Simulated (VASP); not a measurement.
# GaN in VASP: single point with revPBE+D3(BJ)

Aim: the single point of GaN with revPBE+D3(BJ).

All numbers are computed with VASP 6.6.1; they aren't measurements. Logs are shortened: lines on timing, memory, paths and dates and some standing lists are left out, and cuts for length are marked.

### Step 1. The cell of the first run

The cell holds a sheet with vacuum, 2 atoms: a = 3.217 Å, b = 3.217 Å, c = 23.800 Å, α = 90.00°, β = 90.00°, γ = 120.00°.

### Step 2. Single point, revPBE+D3(BJ)

Contents of INCAR:

```
SYSTEM = GaN
PREC = Accurate ; ENCUT = 520
EDIFF = 1E-6 ; ISMEAR = 0
SIGMA = 0.03 ; LREAL = .False.
LASPH = .True. ; NELM = 120
ALGO = Normal ; ISIF = 2
LWAVE = .False. ; LCHARG = .False.
LDIPOL = .True. ; IDIPOL = 3
DIPOL = 0.5 0.5 0.294 ; GGA = RE
IVDW = 12 ; NBANDS = 16
GGA_COMPAT = .False. ; NELMDL = -8
```

Contents of KPOINTS:

```
regular mesh
0
Gamma
  12 12 1
  0 0 0
```

Contents of POSCAR:

```
GaN
1.0
    3.2169218088      0.0000000000      0.0000000000
   -1.6084609044      2.7859360084      0.0000000000
    0.0000000000      0.0000000000     23.8000000000
Ga N
1 1
Direct
    0.3333333333      0.6666666667      0.2941176471
    0.6666666667      0.3333333333      0.2941176471
```

Potentials or basis: VASP PAW PBE potentials, release 64 (Ga_d, N).

Run with:

```
> cat potpaw_PBE.64/Ga_d/POTCAR potpaw_PBE.64/N/POTCAR > POTCAR
> mpirun -np 1 vasp_std > vasp.out
```

OUTCAR:

```text
SYSTEM = GaN
   PREC = Accurate
   ENCUT = 520
   EDIFF = 1E-6
   ISMEAR = 0
   LREAL = .False.
   LASPH = .True.
   NELM = 120
   ISIF = 2
   GGA = RE
   IVDW = 12
   NELMDL = -8
 IVDW          = 12

 ion  position               nearest neighbor table
   1  0.333  0.667  0.294-   2 1.86   2 1.86   2 1.86
   2  0.667  0.333  0.294-   1 1.86   1 1.86   1 1.86

  LATTYP: Found a hexagonal cell.
 ALAT       =     3.2169218088
 C/A-ratio  =     7.3983769002

  Lattice vectors:

 A1 = (   3.2169218088,   0.0000000000,   0.0000000000)
 A2 = (  -1.6084609044,   2.7859360084,   0.0000000000)
 A3 = (   0.0000000000,   0.0000000000,  23.8000000000)

Analysis of symmetry for initial positions (statically):
=====================================================================
 Subroutine PRICEL returns:
 Original cell was already a primitive cell.

 Routine SETGRP: Setting up the symmetry group for a
 hexagonal supercell.

 Subroutine GETGRP returns: Found 12 space group operations
 (whereof  6 operations were pure point group operations)
 out of a pool of 24 trial point group operations.

The static configuration has the point symmetry C_3v.
 The point group associated with its full space group is D_3h.

Analysis of symmetry for dynamics (positions and initial velocities):
=====================================================================
 Subroutine PRICEL returns:
 Original cell was already a primitive cell.

 Routine SETGRP: Setting up the symmetry group for a
 hexagonal supercell.

 Subroutine GETGRP returns: Found 12 space group operations
 (whereof  6 operations were pure point group operations)
 out of a pool of 24 trial point group operations.

The dynamic configuration has the point symmetry C_3v.
 The point group associated with its full space group is D_3h.

 Subroutine INISYM returns: Found 12 space group operations
 (whereof  6 operations are pure point group operations),
 and found     1 'primitive' translations

----------------------------------------------------------------------------------------

                                     Primitive cell

  volume of cell :     213.2989

  direct lattice vectors                    reciprocal lattice vectors
     3.216921809  0.000000000  0.000000000     0.310856172  0.179472895  0.000000000
    -1.608460904  2.785936008  0.000000000     0.000000000  0.358945789  0.000000000
     0.000000000  0.000000000 23.800000000     0.000000000  0.000000000  0.042016807

  length of vectors
     3.216921809  3.216921809 23.800000000     0.358945789  0.358945789  0.042016807

  position of ions in fractional coordinates (direct lattice)
     0.333333333  0.666666667  0.294117647
     0.666666667  0.333333333  0.294117647

  ion indices of the primitive-cell ions
   primitive index   ion index
                 1           1
                 2           2

----------------------------------------------------------------------------------------

 KPOINTS: regular mesh

Automatic generation of k-mesh.
 Grid dimensions read from file:
 generate k-points for:   12   12    1

 Generating k-lattice:

  Cartesian coordinates                     Fractional coordinates (reciprocal lattice)
     0.025904681  0.014956075  0.000000000     0.083333333  0.000000000  0.000000000
     0.000000000  0.029912149  0.000000000     0.000000000  0.083333333  0.000000000
     0.000000000  0.000000000  0.042016807     0.000000000  0.000000000  1.000000000

  Length of vectors
     0.029912149  0.029912149  0.042016807

  Shift w.r.t. Gamma in fractional coordinates (k-lattice)
     0.000000000  0.000000000  0.000000000

 Subroutine IBZKPT returns following result:
 ===========================================

 Found     19 irreducible k-points:

 Following reciprocal coordinates:
            Coordinates               Weight
  0.000000  0.000000  0.000000      1.000000
  0.083333  0.000000  0.000000      6.000000
  0.166667  0.000000  0.000000      6.000000
  0.250000  0.000000  0.000000      6.000000
  0.333333  0.000000  0.000000      6.000000
  0.416667  0.000000  0.000000      6.000000
[... 11 lines left out ...]
  0.333333  0.250000  0.000000     12.000000
  0.333333  0.333333  0.000000      2.000000
   k-points           NKPTS =     19   k-points in BZ     NKDIM =     19   number of bands    NBANDS=     16
   number of dos      NEDOS =    301   number of ions     NIONS =      2
   total plane-waves  NPLWV = 103680
   dimension x,y,z NGX =    24 NGY =   24 NGZ =  180
   dimension x,y,z NGXF=    48 NGYF=   48 NGZF=  360
   ions per type =               1   1
   NGX,Y,Z   is equivalent  to a cutoff of  12.40, 12.40, 12.57 a.u.
   NGXF,Y,Z  is equivalent  to a cutoff of  24.81, 24.81, 25.15 a.u.
 SYSTEM =  GaN
   PREC   = accura    normal or accurate (medium, high low for compatibility)
   ISTART =      0    job   : 0-new  1-cont  2-samecut
   ICHARG =      2    charge: 1-file 2-atom 10-const
   ISPIN  =      1    spin polarized calculation?
   LNONCOLLINEAR =      F non collinear calculations
   LSORBIT =      F    spin-orbit coupling
   LASPH  =      T    aspherical Exc in radial PAW
   ENCUT  =  520.0 eV  38.22 Ry    6.18 a.u.   5.98  5.98 44.25*2*pi/ulx,y,z
   NELM   =    120;   NELMIN=  2; NELMDL= -8     # of ELM steps
   EDIFF  = 0.1E-05   stopping-criterion for ELM
   LREAL  =      F    real-space projection
   EDIFFG = 0.1E-04   stopping-criterion for IOM
   NSW    =      0    number of steps for IOM
   IBRION =     -1    ionic relax: 0-MD 1-quasi-New 2-CG
   NFREE  =      0    steps in history (QN), initial steepest desc. (CG)
   ISIF   =      2    stress and relaxation
   ISYM   =      2    0-nonsym 1-usesym 2-fastsym
   POTIM  = 0.5000    time-step for ionic-motion
   TEBEG  =    0.0;   TEEND  =   0.0 temperature during run
   PSTRESS=    0.0 pullay stress
   NELECT =      18.0000    total number of electrons
   NUPDOWN=      -1.0000    fix difference up-down
   EMIN   =  10.00;   EMAX   =-10.00  energy-range for DOS
   EFERMI =   0.00;   METHOD = LEGACY
   ISMEAR =     0;   SIGMA  =   0.03  broadening in eV -4-tet -1-fermi 0-gaus
   EFERMI_NEDOS =   21; number of points for ismear=-14 and -15
   IALGO  =     38    algorithm
   IMIX   =      4    mixing-type and parameters
     AMIX     =   0.40;   BMIX     =  1.00
     AMIX_MAG =   1.60;   BMIX_MAG =  1.00
  volume/ion in A,a.u.               =     106.65       719.71
  Fermi-wavevector in a.u.,A,eV,Ry     =   0.718074  1.356964  7.015584  0.515631
  Thomas-Fermi vector in A             =   1.806919
   LORBIT       =      0    0 simple, 1 ext, 2 COOP (PROOUT), +10 PAW based schemes
   GGA     = RE    functional components
   LHFCALC =     F    Hartree Fock is set to
   AEXX    =    0.0000 exact exchange contribution
   IVDW    =    12    specifies the selected vdW correction
   LEPSILON=     F    determine dielectric tensor
   LRPA    =     F    only Hartree local field effects (RPA)
 non-spin polarized calculation
 Gauss-broadening in eV      SIGMA  =   0.03
  energy-cutoff  :      520.00
  volume of cell :      213.30
 maximum number of plane-waves:      5814
 NGX is ok and might be reduce to    24

 dipolmoment           0.000000      0.000000     -0.000012 electrons x Angstroem

 number of electron      17.9999983 magnetization

 dipolmoment           0.000000      0.000000      0.000002 electrons x Angstroem

 Free energy of the ion-electron system (eV)
  ---------------------------------------------------
  ext. energy  EPLUGINS =         0.00000000
  ---------------------------------------------------
  free energy    TOTEN  =       -10.88890933 eV

  energy without entropy =      -10.88890933  energy(sigma->0) =      -10.88890933

 E-fermi :  -3.8884     XC(G=0):  -1.8394

 val. band max:       -4.0703726524   @ k =   0.3333   0.3333   0.0000
 cond. band min:      -1.8849637649   @ k =   0.0000   0.0000   0.0000
 fundamental gap:      2.1854088876
 Fermi energy:        -3.8883715583

 k-point     1 :       0.0000    0.0000    0.0000
  band No.  band energies     occupation
      1     -19.3400      2.00000
      2     -17.4323      2.00000
      3     -17.4323      2.00000
      4     -17.2101      2.00000
      5     -17.2101      2.00000
      6     -16.5445      2.00000
[... 8 lines left out ...]
     15       2.4752      0.00000
     16       2.8000      0.00000

 k-point     2 :       0.0833    0.0000    0.0000
  band No.  band energies     occupation
      1     -19.2883      2.00000
      2     -17.4370      2.00000
      3     -17.4132      2.00000
      4     -17.2184      2.00000
      5     -17.2113      2.00000
      6     -16.5061      2.00000
[... 8 lines left out ...]
     15       2.6264      0.00000
     16       2.8781      0.00000

 k-point     3 :       0.1667    0.0000    0.0000
  band No.  band energies     occupation
      1     -19.1512      2.00000
      2     -17.4435      2.00000
      3     -17.3602      2.00000
      4     -17.2406      2.00000
      5     -17.2146      2.00000
      6     -16.3863      2.00000
[... 8 lines left out ...]
     15       3.0579      0.00000
     16       3.0927      0.00000

 k-point     4 :       0.2500    0.0000    0.0000
  band No.  band energies     occupation
      1     -18.9785      2.00000
      2     -17.4371      2.00000
      3     -17.2859      2.00000
      4     -17.2703      2.00000
      5     -17.2191      2.00000
      6     -16.1716      2.00000
[... 8 lines left out ...]
     15       3.4564      0.00000
     16       3.6603      0.00000
[... 229 lines left out ...]
 k-point    17 :       0.2500    0.2500    0.0000
  band No.  band energies     occupation
      1     -18.6888      2.00000
      2     -17.4318      2.00000
      3     -17.3096      2.00000
      4     -17.2461      2.00000
      5     -17.1510      2.00000
      6     -15.3641      2.00000
[... 8 lines left out ...]
     15       5.2833      0.00000
     16       5.3620      0.00000

 k-point    18 :       0.3333    0.2500    0.0000
  band No.  band energies     occupation
      1     -18.6442      2.00000
      2     -17.4260      2.00000
      3     -17.3133      2.00000
      4     -17.2542      2.00000
      5     -17.1380      2.00000
      6     -15.1238      2.00000
[... 8 lines left out ...]
     15       6.1359      0.00000
     16       6.2863      0.00000

 k-point    19 :       0.3333    0.3333    0.0000
  band No.  band energies     occupation
      1     -18.6251      2.00000
      2     -17.4297      2.00000
      3     -17.3109      2.00000
      4     -17.2609      2.00000
      5     -17.1370      2.00000
      6     -15.0252      2.00000
[... 8 lines left out ...]
     15       6.9062      0.00000
     16       7.2492      0.00000

------------------------ aborting loop because EDIFF is reached ----------------------------------------

 vacuum level on the upper side and lower side of the slab       (xc-potential included)        -0.009        -0.009

 Edisp (eV)   -0.35812

 E8    (eV) :    -0.2471

  FORCE on cell =-STRESS in cart. coord.  units (eV):
  Direction    XX          YY          ZZ          XY          YZ          ZX
  --------------------------------------------------------------------------------------
  -------------------------------------------------------------------------------------
  Total      -0.12131    -0.12131    -0.01344     0.00000     0.00000    -0.00000
  in kB      -0.91121    -0.91121    -0.10095     0.00000     0.00000    -0.00000
  external pressure =       -0.64 kB  Pullay stress =        0.00 kB

 VOLUME and BASIS-vectors are now :
 -----------------------------------------------------------------------------
  energy-cutoff  :      520.00
  volume of cell :      213.30
      direct lattice vectors                 reciprocal lattice vectors
     3.216921809  0.000000000  0.000000000     0.310856172  0.179472895  0.000000000
    -1.608460904  2.785936008  0.000000000     0.000000000  0.358945789  0.000000000
     0.000000000  0.000000000 23.800000000     0.000000000  0.000000000  0.042016807

 POSITION                                       TOTAL-FORCE (eV/Angst)
 -----------------------------------------------------------------------------------
     -0.00000      1.85729      7.00000        -0.000000     -0.000000     -0.000000
      1.60846      0.92865      7.00000         0.000000      0.000000      0.000000
 -----------------------------------------------------------------------------------
    total drift:                                0.000006     -0.000004      0.000258

  FREE ENERGIE OF THE ION-ELECTRON SYSTEM (eV)
  ---------------------------------------------------
  free  energy   TOTEN  =       -11.2470267835 eV

  energy  without entropy=      -11.2470267835  energy(sigma->0) =      -11.24702678

 vacuum level on the upper side and lower side of the slab         1.085         1.085
```

Run time: 3 min. Hardware: 1 thread of Intel Xeon 8259CL, shared host; peak memory 0.34 GiB.

Results:

```yaml
Free_energy: -11.2470 eV
Band_gap_on_the_k_mesh: 2.19 eV (least direct gap 2.49 eV)
Dispersion_energy_per_atom: -0.179 eV
```

Caveat: the PAW data sets were made with another functional, which shifts forces and pressure a little.
